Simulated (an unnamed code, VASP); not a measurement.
## One calculation of NbRu, two programs

```
CELL_PARAMETERS angstrom
3.18400 0.00000 0.00000
0.00000 3.18400 0.00000
0.00000 0.00000 3.18400
ATOMIC_POSITIONS crystal
Nb 0.98500 0.98500 0.98500
Ru 0.51500 0.51500 0.51500
```

Change from the starting cell: shortest bond scaled by 0.94, LAPW.

Alike in both runs: task single point; functional PBEsol; k mesh 9 × 9 × 9; occupations fermi-dirac, width 0.05 eV; no spin polarisation.

```csv
,VASP,unnamed code
version,VASP 6.6.1,unnamed code
potentials or method,"VASP PAW PBE potentials, release 64 (Nb_sv, Ru_pv), cutoff 520 eV","all-electron LAPW, scalar-relativistic"
```

VASP gave:

| Quantity | Value |
| --- | --- |
| pressure (GPa) | -8.5 |
| traceless stress, the component that is largest in VASP (GPa) | 0.26 |
| rms of the force components (eV/Å) | 0.240 |

Problem. Which values does the unnamed code return?

Solution. Pressure (GPa): -8.2; traceless stress, the component that is largest in VASP (GPa): 0.24; rms of the force components (eV/Å): 0.233.

VASP's potentials were made for PBE, not for PBEsol. Atom by atom the forces differ by 0.007 eV/Å (rms over components). The unnamed code ran all-electron here, and VASP with PAW potentials.

Time and hardware:

- unnamed code: 55 s of wall time on 1 thread of an Arm Neoverse V1, started by `dft run input.yaml --threads 1 --pin off --max-ram 2048MiB --backend cpu --events-out ev --progress --plain --runs-dir out`.

Each time is that of a single run on a host shared with other jobs, which can slow it. A time includes anything else that the run computed. The unnamed code was a development build. These times show the scale of the cost.
